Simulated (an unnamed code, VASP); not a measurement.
## Mg2ZnS3 in VASP and in the unnamed code

The input INCAR:

```
SYSTEM = Mg2ZnS3
  ALGO = Normal
  EDIFF = 1E-7
  EDIFFG = -0.04
  ENCUT = 600
  GGA = PE
  IBRION = 2
  ISIF = 3
  ISMEAR = 0
  LASPH = .True.
  LCHARG = .False.
  LREAL = .False.
  LWAVE = .False.
  NELM = 80
  NSW = 90
  PREC = Accurate
  SIGMA = 0.1
```

KPOINTS

```
k-points
0
Gamma
  6 6 2
  0 0 0
```

File POSCAR:

```
Mg2ZnS3
1.0
    3.6375256800      0.0000000000      0.0000000000
    0.0000000000      3.6375256800      0.0000000000
    0.0000000000      0.0000000000      8.0804350200
Mg Zn S
2 1 3
Direct
    0.5000000000      0.0000000000      0.7398749000
    0.0000000000      0.5000000000      0.2601251000
    0.5000000000      0.5000000000      0.0000000000
    0.5000000000      0.0000000000      0.3835413500
    0.0000000000      0.5000000000      0.6164586500
    0.0000000000      0.0000000000      0.0000000000
```

Input for the unnamed code:

```yaml
crystal:
  lattice:
    - [3.63752568, 0.0, 0.0]
    - [0.0, 3.63752568, 0.0]
    - [0.0, 0.0, 8.08043502]
  atoms:
    - { symbol: Mg, position: [0.5, 0.0, 0.7398749] }
    - { symbol: Mg, position: [0.0, 0.5, 0.2601251] }
    - { symbol: Zn, position: [0.5, 0.5, 0.0] }
    - { symbol: S, position: [0.5, 0.0, 0.38354135] }
    - { symbol: S, position: [0.0, 0.5, 0.61645865] }
    - { symbol: S, position: [0.0, 0.0, 0.0] }
basis:
  ecutwfc: 420
kpoints:
  mp_grid: { grid: [6, 6, 2] }
hamiltonian:
  xc: pbe
scf:
  occupations: { method: gaussian, width: 0.1 }
  lower_state_search: "off"
output:
  forces: true
  stress: true
  eigenvalues: true
relax:
  adjacent_minimum: "off"
  f_tol: 0.04
  max_steps: 70
  cell: { stress_tol: 0.4 }
```

Change from the starting cell: species swapped into the Hf2GaSb3 type (P-4m2, No. 115).

Alike in both runs: task relaxation of cell and atoms; functional PBE; k mesh 6 × 6 × 2; occupations gaussian, width 0.1 eV; no spin polarisation.

```csv
,VASP,unnamed code
version,VASP 6.6.1,unnamed code
potentials or method,"VASP PAW PBE potentials, release 64 (Mg, Zn, S), cutoff 600 eV","scalar-relativistic, plane waves, PAW"
valence electrons in the cell,34,50
```

VASP gave:

| Property | Result |
| --- | --- |
| gap on the k mesh at the Fermi level, each at its own relaxed structure (eV) | none |
| relaxed volume (Å³/atom) | 22.20 |
| relaxed cell length with the largest relative difference (Å) | 10.803 |

Problem. Which values does the unnamed code return?

Solution. gap on the k mesh at the Fermi level, each at its own relaxed structure (eV): none; relaxed volume (Å³/atom): 23.19; relaxed cell length with the largest relative difference (Å): 11.252.

A gap of «none» marks a metal or a gap that the smearing closes. VASP's potentials hold 34 valence electrons a cell and the unnamed code's 50, so a difference there can come from the potentials and not from the codes.

The k mesh is coarse, so the values compare programs but aren't converged. Noted on VASP's run: the volume moved by over 15 %.

Cost of the runs:

- unnamed code: 53 s of wall time on 1 thread of an Intel Xeon 6975P-C (Granite Rapids), started by `dft run input.yaml --threads 1 --pin off --max-ram 2560MiB --backend cpu --events-out ev --progress --plain --runs-dir out`.

Each run was timed once on a host shared with other jobs, which can slow it. The unnamed code's time covers its whole relaxation, of 15 steps. The unnamed code was a development build. These times show the scale of the cost.
